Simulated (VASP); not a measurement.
Set up this calculation in VASP 6.6.1, as the native input.

```yaml
Task: electric field gradients
Functional: PBE
Potentials_or_basis: VASP PAW PBE potentials, release 64 (B, N)
Cutoff: 520 eV
k_mesh: 11 × 11 × 4
Occupations: fermi-dirac, width 0.03 eV
Spin: no spin polarisation
Dipole_correction: no
Further_INCAR_settings: ALGO = Normal; EDIFF = 1e-08; NBANDS = 16
```

The structure of BN lies in POSCAR:

```
BN
1.0
    2.5039917043      0.0000000000      0.0000000000
   -1.2519958522      2.1685204268      0.0000000000
    0.0000000000      0.0000000000      6.6612000000
B N
2 2
Direct
    0.3333333333      0.6666666667      0.2500000000
    0.6666666667      0.3333333333      0.7500000000
    0.3333333333      0.6666666667      0.7500000000
    0.6666666667      0.3333333333      0.2500000000
```

One way to write it, as run:

INCAR

```
PREC     = Accurate       # precision mode
ENCUT    = 520            # plane-wave cutoff, eV
EDIFF    = 1E-8           # SCF threshold, eV
ISMEAR   = -1             # smearing method
SIGMA    = 0.03           # smearing width, eV
LREAL    = F              # projectors in reciprocal space
LASPH    = T              # aspherical terms in the spheres
NELM     = 120            # most SCF steps
ALGO     = Normal         # electronic algorithm
ISIF     = 2              # what is computed and relaxed
LWAVE    = F              # write WAVECAR
LCHARG   = F              # write CHGCAR
GGA      = PE             # functional
LEFG     = T            
NBANDS   = 16             # bands
GGA_COMPAT= F
```

KPOINTS

```
regular mesh
0
Gamma
  11 11 4
```

Potentials or basis: VASP PAW PBE potentials, release 64 (B, N).

Command:

```bash
$ cat potpaw_PBE.64/B/POTCAR potpaw_PBE.64/N/POTCAR > POTCAR
$ mpirun -np 1 vasp_std > vasp.out
```

It gave:

- Pressure: 3.4 GPa
- Band gap on the k mesh: 4.33 eV (least direct gap 4.67 eV)
- Largest electric field gradient by atom: B +35.1; N +1.7 V/Å²

Caveat: the cell stands under pressure; without QUAD_EFG the Cq values of the log hold for a quadrupole moment of 1 mb, not for the nuclei; this functional lacks dispersion, which binds layers or chains, so the pressure and a relaxed spacing across them are unreliable.

Wall time 23 s on 1 thread of Intel Xeon 8481C, on a shared host, peak memory 0.16 GiB.
